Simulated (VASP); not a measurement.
# Ta2N (C2/m) in VASP: single point with PBEsol

Aim: the single point of Ta2N with PBEsol.

Program: VASP 6.6.1. These are calculated values, not measurements. Logs are shortened: lines on timing, memory, paths and dates and some standing lists are left out, and cuts for length are marked.

**1. The cell of the first run**

Symmetry: C2/m, No. 12, monoclinic system. The conventional cell has a = 5.265 Å, b = 9.118 Å, c = 4.914 Å, α = 90.00°, β = 92.58°, γ = 90.00°. Within 2.8 Å of Ta (site symmetry 1) lie 3 N at 2.10 to 2.17 Å. Within 3.2 Å of Ta (site symmetry m) lie 3 N at 2.17 to 2.18 Å and 12 Ta at 2.93 to 3.11 Å. N (site symmetry 2) has 6 Ta at 2.10 to 2.17 Å within 2.8 Å. N (site symmetry 2/m) has 6 Ta at 2.11 to 2.18 Å within 2.8 Å.

**2. Single point, PBEsol (strain -0.0450 x Voigt [0, 0, 0, 0, 1, 0])**

File INCAR:

```
SYSTEM = Ta2N
ALGO = Fast ; EDIFF = 1E-6
ENCUT = 520 ; GGA = PS
ISIF = 2 ; ISMEAR = 0
KPAR = 4 ; LASPH = .True.
LCHARG = .True. ; LREAL = .False.
LVHAR = .True. ; LWAVE = .False.
NBANDS = 50 ; NELM = 100
PREC = Accurate ; SIGMA = 0.15
```

File KPOINTS:

```
k-points
0
Gamma
  12 12 8
  0 0 0
```

File POSCAR:

```
Ta2N
1.0
    5.2640975886      0.0000000000     -0.1184421957
   -2.6320487943      4.5588422398      0.0592210979
   -0.1105335541      0.0000000000      4.9126024056
Ta N
6 3
Direct
    0.6668041045      0.6668041045      0.7527922812
    0.0000000000      0.3331958955      0.7527922812
    0.3331958955      0.0000000000      0.7527922812
    0.3331958955      0.3331958955      0.2472077188
    1.0000000000      0.6668041045      0.2472077188
    0.6668041045      0.0000000000      0.2472077188
    0.6666666667      0.3333333333      0.5000000000
    0.3333333333      0.6666666667      0.5000000000
    0.0000000000      0.0000000000      0.0000000000
```

Potentials or basis: VASP PAW PBE potentials, release 64 (Ta_pv, N).

The run is started by

```bash
cat potpaw_PBE.64/Ta_pv/POTCAR potpaw_PBE.64/N/POTCAR > POTCAR
mpirun -np 4 vasp_std > vasp.out
```

OUTCAR:

```text
SYSTEM = Ta2N
   EDIFF = 1E-6
   ENCUT = 520
   GGA = PS
   ISIF = 2
   ISMEAR = 0
   LASPH = .True.
   LREAL = .False.
   NELM = 100
   PREC = Accurate

 ion  position               nearest neighbor table
   1  0.667  0.667  0.753-   8 2.10   9 2.11   7 2.17   5 2.93   6 3.01   4 3.01   6 3.03   4 3.03
                             2 3.04   3 3.04   3 3.04   2 3.04   2 3.04   3 3.04   5 3.11
   2  0.000  0.333  0.753-   7 2.10   9 2.11   8 2.17   4 2.93   6 3.01   5 3.01   6 3.03   5 3.03
                             1 3.04   3 3.04   3 3.04   1 3.04   1 3.04   3 3.04   4 3.11
   3  0.333  0.000  0.753-   8 2.17   7 2.17   9 2.18   6 2.93   4 3.01   5 3.01   5 3.03   4 3.03
                             1 3.04   2 3.04   1 3.04   2 3.04   2 3.04   1 3.04   6 3.11
   4  0.333  0.333  0.247-   7 2.10   9 2.11   8 2.17   2 2.93   3 3.01   1 3.01   3 3.03   1 3.03
                             5 3.04   6 3.04   6 3.04   5 3.04   5 3.04   6 3.04   2 3.11
   5  0.000  0.667  0.247-   8 2.10   9 2.11   7 2.17   1 2.93   3 3.01   2 3.01   3 3.03   2 3.03
                             4 3.04   6 3.04   6 3.04   4 3.04   4 3.04   6 3.04   1 3.11
   6  0.667  0.000  0.247-   7 2.17   8 2.17   9 2.18   3 2.93   1 3.01   2 3.01   2 3.03   1 3.03
                             4 3.04   5 3.04   4 3.04   5 3.04   5 3.04   4 3.04   3 3.11
   7  0.667  0.333  0.500-   2 2.10   4 2.10   5 2.17   1 2.17   6 2.17   3 2.17
   8  0.333  0.667  0.500-   5 2.10   1 2.10   2 2.17   4 2.17   3 2.17   6 2.17
   9  0.000  0.000  0.000-   2 2.11   5 2.11   4 2.11   1 2.11   3 2.18   6 2.18

  LATTYP: Found a base centered monoclinic cell.
 ALAT       =     5.2654298947
 B/A-ratio  =     1.7316125486
 C/A-ratio  =     0.9332278369
 COS(beta)  =    -0.0449772303

  Lattice vectors:

 A1 = (   2.6320487943,  -4.5588422398,  -0.0592210979)
 A2 = (   2.6320487943,   4.5588422398,  -0.0592210978)
 A3 = (  -0.1105335541,   0.0000000000,   4.9126024056)

Analysis of symmetry for initial positions (statically):
=====================================================================
 Subroutine PRICEL returns:
 Original cell was already a primitive cell.

 Routine SETGRP: Setting up the symmetry group for a
 base centered monoclinic supercell.

 Subroutine GETGRP returns: Found  4 space group operations
 (whereof  4 operations were pure point group operations)
 out of a pool of  4 trial point group operations.

The static configuration has the point symmetry C_2h.

Analysis of symmetry for dynamics (positions and initial velocities):
=====================================================================
 Subroutine PRICEL returns:
 Original cell was already a primitive cell.

 Routine SETGRP: Setting up the symmetry group for a
 base centered monoclinic supercell.

 Subroutine GETGRP returns: Found  4 space group operations
 (whereof  4 operations were pure point group operations)
 out of a pool of  4 trial point group operations.

The dynamic configuration has the point symmetry C_2h.

 Subroutine INISYM returns: Found  4 space group operations
 (whereof  4 operations are pure point group operations),
 and found     1 'primitive' translations

----------------------------------------------------------------------------------------

                                     Primitive cell

  volume of cell :     117.8339

  direct lattice vectors                    reciprocal lattice vectors
     5.264097589  0.000000000 -0.118442196     0.190062302  0.109676969  0.004276402
    -2.632048794  4.558842240  0.059221098     0.000000000  0.219353938  0.000000000
    -0.110533554  0.000000000  4.912602406     0.004582377 -0.000000000  0.203661201

  length of vectors
     5.265429895  5.264430697  4.913845751     0.219478937  0.219353938  0.203712746

  position of ions in fractional coordinates (direct lattice)
     0.666804105  0.666804105  0.752792281
     0.000000000  0.333195895  0.752792281
     0.333195895  0.000000000  0.752792281
     0.333195895  0.333195895  0.247207719
     0.000000000  0.666804105  0.247207719
     0.666804105  0.000000000  0.247207719
     0.666666667  0.333333333  0.500000000
     0.333333333  0.666666667  0.500000000
     0.000000000  0.000000000  0.000000000

  ion indices of the primitive-cell ions
   primitive index   ion index
                 1           1
                 2           2
                 3           3
                 4           4
                 5           5
                 6           6
                 7           7
                 8           8
                 9           9

----------------------------------------------------------------------------------------

 KPOINTS: k-points

Automatic generation of k-mesh.
 Grid dimensions read from file:
 generate k-points for:   12   12    8

 Generating k-lattice:

  Cartesian coordinates                     Fractional coordinates (reciprocal lattice)
     0.015838525  0.009139747  0.000356367     0.083333333  0.000000000  0.000000000
     0.000000000  0.018279495  0.000000000     0.000000000  0.083333333  0.000000000
     0.000572797 -0.000000000  0.025457650    -0.000000000  0.000000000  0.125000000

  Length of vectors
     0.018289911  0.018279495  0.025464093

  Shift w.r.t. Gamma in fractional coordinates (k-lattice)
     0.000000000  0.000000000  0.000000000

 Subroutine IBZKPT returns following result:
 ===========================================

 Found    320 irreducible k-points:

 Following reciprocal coordinates:
            Coordinates               Weight
  0.000000  0.000000  0.000000      1.000000
  0.083333 -0.000000  0.000000      4.000000
  0.166667 -0.000000  0.000000      4.000000
  0.250000 -0.000000  0.000000      4.000000
  0.333333  0.000000 -0.000000      4.000000
  0.416667 -0.000000  0.000000      4.000000
[... 16 lines left out ...]
  0.333333  0.166667 -0.000000      4.000000
  0.416667  0.166667  0.000000      4.000000
 [... further k-points ...]
   k-points           NKPTS =    320   k-points in BZ     NKDIM =    320   number of bands    NBANDS=     50
   number of dos      NEDOS =    301   number of ions     NIONS =      9
   total plane-waves  NPLWV =  64000
   dimension x,y,z NGX =    40 NGY =   40 NGZ =   40
   dimension x,y,z NGXF=    80 NGYF=   80 NGZF=   80
   ions per type =               6   3
   NGX,Y,Z   is equivalent  to a cutoff of  12.63, 12.63, 13.53 a.u.
   NGXF,Y,Z  is equivalent  to a cutoff of  25.26, 25.26, 27.07 a.u.
 SYSTEM =  Ta2N
   PREC   = accura    normal or accurate (medium, high low for compatibility)
   ISTART =      0    job   : 0-new  1-cont  2-samecut
   ICHARG =      2    charge: 1-file 2-atom 10-const
   ISPIN  =      1    spin polarized calculation?
   LNONCOLLINEAR =      F non collinear calculations
   LSORBIT =      F    spin-orbit coupling
   LASPH  =      T    aspherical Exc in radial PAW
   ENCUT  =  520.0 eV  38.22 Ry    6.18 a.u.   9.79  9.79  9.14*2*pi/ulx,y,z
   NELM   =    100;   NELMIN=  2; NELMDL= -5     # of ELM steps
   EDIFF  = 0.1E-05   stopping-criterion for ELM
   LREAL  =      F    real-space projection
   EDIFFG = 0.1E-04   stopping-criterion for IOM
   NSW    =      0    number of steps for IOM
   IBRION =     -1    ionic relax: 0-MD 1-quasi-New 2-CG
   NFREE  =      0    steps in history (QN), initial steepest desc. (CG)
   ISIF   =      2    stress and relaxation
   ISYM   =      2    0-nonsym 1-usesym 2-fastsym
   POTIM  = 0.5000    time-step for ionic-motion
   TEBEG  =    0.0;   TEEND  =   0.0 temperature during run
   PSTRESS=    0.0 pullay stress
   NELECT =      81.0000    total number of electrons
   NUPDOWN=      -1.0000    fix difference up-down
   EMIN   =  10.00;   EMAX   =-10.00  energy-range for DOS
   EFERMI =   0.00;   METHOD = LEGACY
   ISMEAR =     0;   SIGMA  =   0.15  broadening in eV -4-tet -1-fermi 0-gaus
   EFERMI_NEDOS =   21; number of points for ismear=-14 and -15
   IALGO  =     68    algorithm
   IMIX   =      4    mixing-type and parameters
     AMIX     =   0.40;   BMIX     =  1.00
     AMIX_MAG =   1.60;   BMIX_MAG =  1.00
  volume/ion in A,a.u.               =      13.09        88.35
  Fermi-wavevector in a.u.,A,eV,Ry     =   1.444818  2.730310 28.402144  2.087499
  Thomas-Fermi vector in A             =   2.563070
   LORBIT       =      0    0 simple, 1 ext, 2 COOP (PROOUT), +10 PAW based schemes
   GGA     = PS    functional components
   LHFCALC =     F    Hartree Fock is set to
   AEXX    =    0.0000 exact exchange contribution
   IVDW    =     0    specifies the selected vdW correction
   LEPSILON=     F    determine dielectric tensor
   LRPA    =     F    only Hartree local field effects (RPA)
 non-spin polarized calculation
 RMM-DIIS sequential band-by-band and
 Gauss-broadening in eV      SIGMA  =   0.15
  energy-cutoff  :      520.00
  volume of cell :      117.83
 maximum number of plane-waves:      3189
   NGX = 19   NGY = 19   NGZ = 19

 number of electron      81.0000001 magnetization

 Free energy of the ion-electron system (eV)
  ---------------------------------------------------
  ext. energy  EPLUGINS =         0.00000000
  ---------------------------------------------------
  free energy    TOTEN  =      -110.40522871 eV

  energy without entropy =     -110.37116541  energy(sigma->0) =     -110.38819706

 E-fermi :   7.4990     XC(G=0): -13.1782

 val. band max:        7.4972450022   @ k =   0.5000  -0.0000   0.3750
 cond. band min:       7.4996761098   @ k =   0.0000   0.5000   0.2500
 fundamental gap:      0.0024311076
 Fermi energy:         7.4989616074

 k-point     1 :       0.0000    0.0000    0.0000
  band No.  band energies     occupation
      1     -28.2137      2.00000
      2     -27.8066      2.00000
      3     -27.6350      2.00000
      4     -27.6226      2.00000
      5     -27.6218      2.00000
      6     -27.6044      2.00000
[... 42 lines left out ...]
     49      10.5291      0.00000
     50      11.1045      0.00000
[... 1217 lines left out ...]
     49      10.5359      0.00000
     50      11.1800      0.00000

 [... further k-points ...]

------------------------ aborting loop because EDIFF is reached ----------------------------------------

  FORCE on cell =-STRESS in cart. coord.  units (eV):
  Direction    XX          YY          ZZ          XY          YZ          ZX
  --------------------------------------------------------------------------------------
  -------------------------------------------------------------------------------------
  Total        1.8285451     -0.1513790      1.0974244     -0.0000000     -0.0000000      6.6481526
  in kB       24.8625731     -2.0582877     14.9215864     -0.0000000     -0.0000000     90.3943667
  external PRESSURE =      12.5752906 kB  Pullay stress =       0.0000000 kB

 VOLUME and BASIS-vectors are now :
 -----------------------------------------------------------------------------
  energy-cutoff  :      520.00
  volume of cell :      117.83
      direct lattice vectors                 reciprocal lattice vectors
     5.264097589  0.000000000 -0.118442196     0.190062302  0.109676969  0.004276402
    -2.632048794  4.558842240  0.059221098     0.000000000  0.219353938  0.000000000
    -0.110533554  0.000000000  4.912602406     0.004582377 -0.000000000  0.203661201

 POSITION                                       TOTAL-FORCE (eV/Angst)
 -----------------------------------------------------------------------------------
      1.67185      3.03985      3.65868         0.241144     -0.154916     -0.033020
     -0.96020      1.51899      3.71790         0.241144      0.154916     -0.033020
      1.67077      0.00000      3.65870        -0.010890     -0.000000      0.167012
      0.84966      1.51899      1.19470        -0.241144      0.154916      0.033020
     -1.78239      3.03985      1.25392        -0.241144     -0.154916      0.033020
      3.48280      0.00000      1.13546         0.010890      0.000000     -0.167012
      2.57678      1.51961      2.39708         0.000000      0.001383      0.000000
     -0.05527      3.03923      2.45630         0.000000     -0.001383     -0.000000
      0.00000      0.00000      0.00000         0.000000      0.000000     -0.000000
 -----------------------------------------------------------------------------------
    total drift:                                0.000000     -0.000000     -0.000000

  FREE ENERGIE OF THE ION-ELECTRON SYSTEM (eV)
  ---------------------------------------------------
  free  energy   TOTEN  =      -110.4052287128 eV

  energy  without entropy=     -110.3711654123  energy(sigma->0) =     -110.38819706
```

It took 18 min on 4 MPI ranks of Oxide Virtual Turin-like, shared host; peak memory 1.2 GiB.

What came out:

```
Free energy            : -110.4052 eV
Pressure               : 1.3 GPa
Largest force          : 0.289 eV/Å
Band gap on the k mesh : zero (an odd number of electrons rules out a gap without spin polarisation)
```

Forces in eV/Å, atoms in the order of the input:
```
Ta   0.241 -0.155 -0.033
Ta   0.241  0.155 -0.033
Ta  -0.011  0.000  0.167
Ta  -0.241  0.155  0.033
Ta  -0.241 -0.155  0.033
Ta   0.011  0.000 -0.167
N    0.000  0.001  0.000
N    0.000 -0.001  0.000
N    0.000  0.000  0.000
```

Caveat: the cell differs from its parent crystal (strain -0.0450 x Voigt [0, 0, 0, 0, 1, 0]); the PAW data sets were made with another functional, which shifts forces and pressure a little; spin-orbit coupling is left out, which moves the levels of the heavy elements.
